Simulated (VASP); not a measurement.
# CoPdO2 (R-3m) in VASP: further runs

Aim: see how the results for CoPdO2 move with the level of theory and the settings. Levels: PBE, LDA. Tasks: single point.

All numbers are computed with VASP 6.6.1; they aren't measurements. Logs are shortened: lines on timing, memory, paths and dates and some standing lists are left out, and cuts for length are marked.

### Step 1. The cell of the first run

Symmetry: R-3m, No. 166, trigonal system. Conventional cell: a = 2.863 Å, b = 2.863 Å, c = 17.873 Å, α = 90.00°, β = 90.00°, γ = 120.00°. Within 2.5 Å of Co (site symmetry -3m) lie 6 O at 1.92 Å. Pd (site symmetry -3m) has 2 O at 2.01 Å within 2.7 Å. O (site symmetry 3m) has 3 Co at 1.92 Å and 1 Pd at 2.01 Å within 2.5 Å.

### Step 2. Single point, PBE

INCAR reads:

```
PREC = Accurate
ENCUT = 520
EDIFF = 1E-6
ISMEAR = 0
SIGMA = 0.1
LREAL = F
LASPH = T
NELM = 100
ALGO = Normal
ISIF = 2
LWAVE = F
LCHARG = F
GGA = PE
NBANDS = 24
```

KPOINTS reads:

```
regular mesh
0
Gamma
  18 18 18
```

POSCAR reads:

```
CoPdO2
1.0
    1.4316899074      0.8265865534      5.9577715763
   -1.4316899074      0.8265865534      5.9577715763
    0.0000000000     -1.6531731068      5.9577715763
Co Pd O
1 1 2
Direct
    0.5000000000      0.5000000000      0.5000000000
    0.0000000000      0.0000000000      0.0000000000
    0.8875240000      0.8875240000      0.8875240000
    0.1124760000      0.1124760000      0.1124760000
```

Potentials or basis: VASP PAW PBE potentials, release 64 (Co, Pd, O).

Started as:

```console
$ cat potpaw_PBE.64/Co/POTCAR potpaw_PBE.64/Pd/POTCAR potpaw_PBE.64/O/POTCAR > POTCAR
$ mpirun -np 1 vasp_std > vasp.out
```

OUTCAR:

```text
PREC = Accurate
   ENCUT = 520
   EDIFF = 1E-6
   ISMEAR = 0
   LREAL = F
   LASPH = T
   NELM = 100
   ISIF = 2
   GGA = PE

 ion  position               nearest neighbor table
   1  0.500  0.500  0.500-   4 1.92   3 1.92   4 1.92   4 1.92   3 1.92   3 1.92
   2  0.000  0.000  0.000-   3 2.01   4 2.01
   3  0.888  0.888  0.888-   1 1.92   1 1.92   1 1.92   2 2.01
   4  0.112  0.112  0.112-   1 1.92   1 1.92   1 1.92   2 2.01

  LATTYP: Found a trigonal (rhomboedric) cell.
 ALAT       =     6.1828814865
 COS(alpha) =     0.8927626487

  Lattice vectors:

 A1 = (   1.4316899074,   0.8265865534,   5.9577715763)
 A2 = (  -1.4316899074,   0.8265865534,   5.9577715763)
 A3 = (   0.0000000000,  -1.6531731068,   5.9577715763)

Analysis of symmetry for initial positions (statically):
=====================================================================
 Subroutine PRICEL returns:
 Original cell was already a primitive cell.

 Routine SETGRP: Setting up the symmetry group for a
 trigonal (rhombohedral) supercell.

 Subroutine GETGRP returns: Found 12 space group operations
 (whereof 12 operations were pure point group operations)
 out of a pool of 12 trial point group operations.

The static configuration has the point symmetry D_3d.

Analysis of symmetry for dynamics (positions and initial velocities):
=====================================================================
 Subroutine PRICEL returns:
 Original cell was already a primitive cell.

 Routine SETGRP: Setting up the symmetry group for a
 trigonal (rhombohedral) supercell.

 Subroutine GETGRP returns: Found 12 space group operations
 (whereof 12 operations were pure point group operations)
 out of a pool of 12 trial point group operations.

The dynamic configuration has the point symmetry D_3d.

 Subroutine INISYM returns: Found 12 space group operations
 (whereof 12 operations are pure point group operations),
 and found     1 'primitive' translations

----------------------------------------------------------------------------------------

                                     Primitive cell

  volume of cell :      42.3031

  direct lattice vectors                    reciprocal lattice vectors
     1.431689907  0.826586553  5.957771576     0.349237637  0.201632444  0.055949331
    -1.431689907  0.826586553  5.957771576    -0.349237637  0.201632444  0.055949331
     0.000000000 -1.653173107  5.957771576     0.000000000 -0.403264887  0.055949331

  length of vectors
     6.182881487  6.182881487  6.182881487     0.407127618  0.407127618  0.407127618

  position of ions in fractional coordinates (direct lattice)
     0.500000000  0.500000000  0.500000000
     0.000000000  0.000000000  0.000000000
     0.887524000  0.887524000  0.887524000
     0.112476000  0.112476000  0.112476000

  ion indices of the primitive-cell ions
   primitive index   ion index
                 1           1
                 2           2
                 3           3
                 4           4

----------------------------------------------------------------------------------------

 KPOINTS: regular mesh

Automatic generation of k-mesh.
 Grid dimensions read from file:
 generate k-points for:   18   18   18

 Generating k-lattice:

  Cartesian coordinates                     Fractional coordinates (reciprocal lattice)
     0.019402091  0.011201802  0.003108296     0.055555556  0.000000000  0.000000000
    -0.019402091  0.011201802  0.003108296     0.000000000  0.055555556  0.000000000
     0.000000000 -0.022403605  0.003108296     0.000000000  0.000000000  0.055555556

  Length of vectors
     0.022618201  0.022618201  0.022618201

  Shift w.r.t. Gamma in fractional coordinates (k-lattice)
     0.000000000  0.000000000  0.000000000

 Subroutine IBZKPT returns following result:
 ===========================================

 Found    580 irreducible k-points:

 Following reciprocal coordinates:
            Coordinates               Weight
  0.000000  0.000000  0.000000      1.000000
  0.055556 -0.000000 -0.000000      6.000000
  0.111111 -0.000000 -0.000000      6.000000
  0.166667 -0.000000 -0.000000      6.000000
  0.222222 -0.000000 -0.000000      6.000000
  0.277778 -0.000000 -0.000000      6.000000
[... 16 lines left out ...]
 -0.277778  0.055556  0.000000     12.000000
 -0.222222  0.055556  0.000000     12.000000
 [... further k-points ...]
   k-points           NKPTS =    580   k-points in BZ     NKDIM =    580   number of bands    NBANDS=     24
   number of dos      NEDOS =    301   number of ions     NIONS =      4
   total plane-waves  NPLWV = 110592
   dimension x,y,z NGX =    48 NGY =   48 NGZ =   48
   dimension x,y,z NGXF=    96 NGYF=   96 NGZF=   96
   ions per type =               1   1   2
   NGX,Y,Z   is equivalent  to a cutoff of  12.91, 12.91, 12.91 a.u.
   NGXF,Y,Z  is equivalent  to a cutoff of  25.81, 25.81, 25.81 a.u.
 SYSTEM =  unknown system
   PREC   = accura    normal or accurate (medium, high low for compatibility)
   ISTART =      0    job   : 0-new  1-cont  2-samecut
   ICHARG =      2    charge: 1-file 2-atom 10-const
   ISPIN  =      1    spin polarized calculation?
   LNONCOLLINEAR =      F non collinear calculations
   LSORBIT =      F    spin-orbit coupling
   LASPH  =      T    aspherical Exc in radial PAW
   ENCUT  =  520.0 eV  38.22 Ry    6.18 a.u.  11.50 11.50 11.50*2*pi/ulx,y,z
   NELM   =    100;   NELMIN=  2; NELMDL= -5     # of ELM steps
   EDIFF  = 0.1E-05   stopping-criterion for ELM
   LREAL  =      F    real-space projection
   EDIFFG = 0.1E-04   stopping-criterion for IOM
   NSW    =      0    number of steps for IOM
   IBRION =     -1    ionic relax: 0-MD 1-quasi-New 2-CG
   NFREE  =      0    steps in history (QN), initial steepest desc. (CG)
   ISIF   =      2    stress and relaxation
   ISYM   =      2    0-nonsym 1-usesym 2-fastsym
   POTIM  = 0.5000    time-step for ionic-motion
   TEBEG  =    0.0;   TEEND  =   0.0 temperature during run
   PSTRESS=    0.0 pullay stress
   NELECT =      31.0000    total number of electrons
   NUPDOWN=      -1.0000    fix difference up-down
   EMIN   =  10.00;   EMAX   =-10.00  energy-range for DOS
   EFERMI =   0.00;   METHOD = LEGACY
   ISMEAR =     0;   SIGMA  =   0.10  broadening in eV -4-tet -1-fermi 0-gaus
   EFERMI_NEDOS =   21; number of points for ismear=-14 and -15
   IALGO  =     38    algorithm
   IMIX   =      4    mixing-type and parameters
     AMIX     =   0.40;   BMIX     =  1.00
     AMIX_MAG =   1.60;   BMIX_MAG =  1.00
  volume/ion in A,a.u.               =      10.58        71.37
  Fermi-wavevector in a.u.,A,eV,Ry     =   1.475949  2.789139 29.639266  2.178425
  Thomas-Fermi vector in A             =   2.590535
   LORBIT       =      0    0 simple, 1 ext, 2 COOP (PROOUT), +10 PAW based schemes
   GGA     = PE    functional components
   LHFCALC =     F    Hartree Fock is set to
   AEXX    =    0.0000 exact exchange contribution
   IVDW    =     0    specifies the selected vdW correction
   LEPSILON=     F    determine dielectric tensor
   LRPA    =     F    only Hartree local field effects (RPA)
 non-spin polarized calculation
 Gauss-broadening in eV      SIGMA  =   0.10
  energy-cutoff  :      520.00
  volume of cell :       42.30
 maximum number of plane-waves:      1168
 NGX is ok and might be reduce to    48
   NGX = 23   NGY = 23   NGZ = 23

 number of electron      30.9999999 magnetization

 Free energy of the ion-electron system (eV)
  ---------------------------------------------------
  ext. energy  EPLUGINS =         0.00000000
  ---------------------------------------------------
  free energy    TOTEN  =       -25.60250763 eV

  energy without entropy =      -25.59804281  energy(sigma->0) =      -25.60027522

 E-fermi :   7.4323     XC(G=0): -12.3096

 val. band max:        7.4221773884   @ k =   0.4444   0.0556   0.0556
 cond. band min:       7.4332867753   @ k =   0.5000   0.1111   0.1111
 fundamental gap:      0.0111093868
 Fermi energy:         7.4323268017

 k-point     1 :       0.0000    0.0000    0.0000
  band No.  band energies     occupation
      1     -13.3003      2.00000
      2     -11.4866      2.00000
      3      -0.8794      2.00000
      4       1.5381      2.00000
      5       1.5381      2.00000
      6       2.5582      2.00000
[... 16 lines left out ...]
     23      24.7319      0.00000
     24      25.1537      0.00000

 k-point     2 :       0.0556   -0.0000   -0.0000
  band No.  band energies     occupation
      1     -13.2659      2.00000
      2     -11.4842      2.00000
      3      -0.8403      2.00000
      4       1.4465      2.00000
      5       1.5562      2.00000
      6       2.6202      2.00000
[... 16 lines left out ...]
     23      24.6116      0.00000
     24      24.7571      0.00000

 k-point     3 :       0.1111   -0.0000   -0.0000
  band No.  band energies     occupation
      1     -13.1656      2.00000
      2     -11.4779      2.00000
      3      -0.7272      2.00000
      4       1.2275      2.00000
      5       1.6086      2.00000
      6       2.7703      2.00000
[... 16 lines left out ...]
     23      23.8335      0.00000
     24      24.1661      0.00000

 k-point     4 :       0.1667   -0.0000   -0.0000
  band No.  band energies     occupation
      1     -13.0067      2.00000
      2     -11.4699      2.00000
      3      -0.5525      2.00000
      4       0.9723      2.00000
      5       1.6895      2.00000
      6       2.8038      2.00000
[... 16 lines left out ...]
     23      22.8305      0.00000
     24      23.2324      0.00000

 k-point     5 :       0.2222   -0.0000   -0.0000
  band No.  band energies     occupation
      1     -12.8016      2.00000
      2     -11.4639      2.00000
      3      -0.3379      2.00000
      4       0.7376      2.00000
      5       1.7896      2.00000
      6       2.4142      2.00000
[... 16 lines left out ...]
     23      21.8461      0.00000
     24      22.1991      0.00000

 k-point     6 :       0.2778   -0.0000   -0.0000
  band No.  band energies     occupation
      1     -12.5673      2.00000
      2     -11.4649      2.00000
      3      -0.1179      2.00000
      4       0.5398      2.00000
      5       1.8972      2.00000
      6       1.9100      2.00000
[... 16 lines left out ...]
     23      21.3737      0.00000
     24      22.2934      0.00000
[... 379 lines left out ...]
 k-point    21 :      -0.3889    0.0556    0.0000
  band No.  band energies     occupation
      1     -11.9990      2.00000
      2     -11.5220      2.00000
      3      -0.0075      2.00000
      4       0.2680      2.00000
      5       1.5096      2.00000
      6       2.0933      2.00000
[... 16 lines left out ...]
     23      20.6328      0.00000
     24      22.1945      0.00000

 k-point    22 :      -0.3333    0.0556    0.0000
  band No.  band energies     occupation
      1     -12.2040      2.00000
      2     -11.4797      2.00000
      3       0.0719      2.00000
      4       0.3047      2.00000
      5       1.4761      2.00000
      6       2.0245      2.00000
[... 16 lines left out ...]
     23      20.7411      0.00000
     24      22.6249      0.00000

 k-point    23 :      -0.2778    0.0556    0.0000
  band No.  band energies     occupation
      1     -12.4367      2.00000
      2     -11.4589      2.00000
      3      -0.0400      2.00000
      4       0.4602      2.00000
      5       1.6659      2.00000
      6       1.9674      2.00000
[... 16 lines left out ...]
     23      21.0597      0.00000
     24      22.6710      0.00000

 k-point    24 :      -0.2222    0.0556    0.0000
  band No.  band energies     occupation
      1     -12.6732      2.00000
      2     -11.4540      2.00000
      3      -0.2363      2.00000
      4       0.6342      2.00000
      5       1.7908      2.00000
      6       2.1851      2.00000
[... 16 lines left out ...]
     23      21.6080      0.00000
     24      22.0354      0.00000

 [... further k-points ...]

------------------------ aborting loop because EDIFF is reached ----------------------------------------

  FORCE on cell =-STRESS in cart. coord.  units (eV):
  Direction    XX          YY          ZZ          XY          YZ          ZX
  --------------------------------------------------------------------------------------
  -------------------------------------------------------------------------------------
  Total       -0.2225797     -0.2225797     -0.2818177      0.0000000     -0.0000000     -0.0000000
  in kB       -8.4299256     -8.4299256    -10.6734884      0.0000000     -0.0000000     -0.0000000
  external PRESSURE =      -9.1777799 kB  Pullay stress =       0.0000000 kB

 VOLUME and BASIS-vectors are now :
 -----------------------------------------------------------------------------
  energy-cutoff  :      520.00
  volume of cell :       42.30
      direct lattice vectors                 reciprocal lattice vectors
     1.431689907  0.826586553  5.957771576     0.349237637  0.201632444  0.055949331
    -1.431689907  0.826586553  5.957771576    -0.349237637  0.201632444  0.055949331
     0.000000000 -1.653173107  5.957771576     0.000000000 -0.403264887  0.055949331

 POSITION                                       TOTAL-FORCE (eV/Angst)
 -----------------------------------------------------------------------------------
      0.00000      0.00000      8.93666         0.000000     -0.000000     -0.000000
      0.00000      0.00000      0.00000         0.000000      0.000000     -0.000000
      0.00000      0.00000     15.86300         0.000000      0.000000     -0.106284
      0.00000      0.00000      2.01032         0.000000      0.000000      0.106284
 -----------------------------------------------------------------------------------
    total drift:                                0.000000      0.000000     -0.000000

  FREE ENERGIE OF THE ION-ELECTRON SYSTEM (eV)
  ---------------------------------------------------
  free  energy   TOTEN  =       -25.6025076305 eV

  energy  without entropy=      -25.5980428093  energy(sigma->0) =      -25.60027522
```

Run time: 23 min. Hardware: 1 thread of Intel Xeon 6975P-C (Granite Rapids), shared host; peak memory 0.8 GiB.

What came out:

```
Free energy   : -25.6025 eV
Pressure      : -0.9 GPa
Largest force : 0.106 eV/Å
```

Forces in eV/Å, atoms in the order of the input:
```
Co   0.000  0.000  0.000
Pd   0.000  0.000  0.000
O    0.000  0.000 -0.106
O    0.000  0.000  0.106
```

Caveat: an odd number of electrons without spin polarisation forces a metal; a magnetic or distorted state may lie lower; the run has no spin polarisation; semilocal functionals often make such compounds metallic where correlation or magnetic order opens a gap, which also shifts bond lengths. With open d or f shells a metallic result of PBE can be an artefact of self-interaction; +U or a hybrid may open a gap.

### Step 3. Single point, LDA (functional LDA, strained)

INCAR reads:

```
SYSTEM = CoPdO2
PREC = Accurate
ENCUT = 520
EDIFF = 1E-6
ISMEAR = 0
SIGMA = 0.1
LREAL = .FALSE.
LASPH = .TRUE.
NELM = 100
ALGO = Normal
ISIF = 2
LWAVE = .FALSE.
LCHARG = .TRUE.
GGA = CA
LELF = .TRUE.
LVHAR = .TRUE.
NBANDS = 24
```

KPOINTS reads:

```
regular mesh
0
G
  18 18 18
  0 0 0
```

POSCAR reads:

```
CoPdO2
1.0
    1.5114636690      0.8726439562      5.7535391667
   -1.5114636690      0.8726439562      5.7535391667
    0.0000000000     -1.7452879123      5.7535391667
Co Pd O
1 1 2
Direct
    0.5000000000      0.5000000000      0.5000000000
    0.0000000000      0.0000000000      0.0000000000
    0.8954364303      0.8954364303      0.8954364303
    0.1045635697      0.1045635697      0.1045635697
```

Potentials or basis: VASP PAW LDA potentials, release 64 (Co, Pd, O).

Started as:

```console
$ cat potpaw_LDA.64/Co/POTCAR potpaw_LDA.64/Pd/POTCAR potpaw_LDA.64/O/POTCAR > POTCAR
$ mpirun -np 1 vasp_std > vasp.out
```

OUTCAR:

```text
SYSTEM = CoPdO2
   PREC = Accurate
   ENCUT = 520
   EDIFF = 1E-6
   ISMEAR = 0
   LREAL = .FALSE.
   LASPH = .TRUE.
   NELM = 100
   ISIF = 2
   GGA = CA

 ion  position               nearest neighbor table
   1  0.500  0.500  0.500-   4 2.05   4 2.05   3 2.05   3 2.05   4 2.05   3 2.05
   2  0.000  0.000  0.000-   3 1.80   4 1.80
   3  0.895  0.895  0.895-   2 1.80   1 2.05   1 2.05   1 2.05
   4  0.105  0.105  0.105-   2 1.80   1 2.05   1 2.05   1 2.05

  LATTYP: Found a trigonal (rhomboedric) cell.
 ALAT       =     6.0124240402
 COS(alpha) =     0.8736060707

  Lattice vectors:

 A1 = (   1.5114636690,   0.8726439562,   5.7535391667)
 A2 = (  -1.5114636690,   0.8726439562,   5.7535391667)
 A3 = (   0.0000000000,  -1.7452879123,   5.7535391667)

Analysis of symmetry for initial positions (statically):
=====================================================================
 Subroutine PRICEL returns:
 Original cell was already a primitive cell.

 Routine SETGRP: Setting up the symmetry group for a
 trigonal (rhombohedral) supercell.

[... 165 lines left out ...]
  ext. energy  EPLUGINS =         0.00000000
  ---------------------------------------------------
  free energy    TOTEN  =       -28.30964990 eV

  energy without entropy =      -28.30581450  energy(sigma->0) =      -28.30773220

 E-fermi :   6.3183     XC(G=0): -12.3604

 val. band max:        6.3016392561   @ k =   0.4444   0.4444   0.0556
 cond. band min:       6.3291222584   @ k =  -0.2778  -0.2778   0.1111
 fundamental gap:      0.0274830023
 Fermi energy:         6.3182900088

 k-point     1 :       0.0000    0.0000    0.0000
  band No.  band energies     occupation
      1     -13.6317      2.00000
      2     -12.1078      2.00000
      3      -2.2752      2.00000
      4       0.8292      2.00000
      5       0.8292      2.00000
      6       1.5609      2.00000
[... 637 lines left out ...]
     23      19.2454      0.00000
     24      21.2174      0.00000

 [... further k-points ...]
[... 5 lines left out ...]
  --------------------------------------------------------------------------------------
  -------------------------------------------------------------------------------------
  Total       -8.6607290     -8.6607290      4.5165755      0.0000000      0.0000000      0.0000000
  in kB     -304.7501387   -304.7501387    158.9273856      0.0000000      0.0000000      0.0000000
  external PRESSURE =    -150.1909639 kB  Pullay stress =       0.0000000 kB

 VOLUME and BASIS-vectors are now :
 -----------------------------------------------------------------------------
  energy-cutoff  :      520.00
  volume of cell :       45.53
      direct lattice vectors                 reciprocal lattice vectors
     1.511463669  0.872643956  5.753539167     0.330805173  0.190990455  0.057935355
    -1.511463669  0.872643956  5.753539167    -0.330805173  0.190990455  0.057935355
     0.000000000 -1.745287912  5.753539167     0.000000000 -0.381980911  0.057935355

 POSITION                                       TOTAL-FORCE (eV/Angst)
 -----------------------------------------------------------------------------------
      0.00000      0.00000      8.63031         0.000000      0.000000     -0.000000
      0.00000      0.00000      0.00000        -0.000000      0.000000     -0.000000
      0.00000      0.00000     15.45579        -0.000000     -0.000000     -5.203021
      0.00000      0.00000      1.80483        -0.000000      0.000000      5.203021
 -----------------------------------------------------------------------------------
    total drift:                               -0.000000     -0.000000     -0.000000

  FREE ENERGIE OF THE ION-ELECTRON SYSTEM (eV)
  ---------------------------------------------------
  free  energy   TOTEN  =       -28.3096499010 eV

  energy  without entropy=      -28.3058145036  energy(sigma->0) =      -28.30773220
```

Run time: 24 min. Hardware: 1 thread of Intel Xeon 6975P-C (Granite Rapids), shared host; peak memory 0.8 GiB.

Results:

| Property | Result |
| --- | --- |
| Free energy | -28.3096 eV |
| Pressure | -15.0 GPa |
| Largest force | 5.203 eV/Å |

Forces on the atoms (eV/Å):
```
Co   0.000  0.000  0.000
Pd   0.000  0.000  0.000
O    0.000  0.000 -5.203
O    0.000  0.000  5.203
```

Caveat: the cell differs from its parent crystal (functional LDA, strained); an odd number of electrons without spin polarisation forces a metal; a magnetic or distorted state may lie lower; the run has no spin polarisation; semilocal functionals often make such compounds metallic where correlation or magnetic order opens a gap, which also shifts bond lengths. Spin polarisation is off, so any magnetic state and its effect on volume and gap are missing.

(Continued in part 2 of 2.)
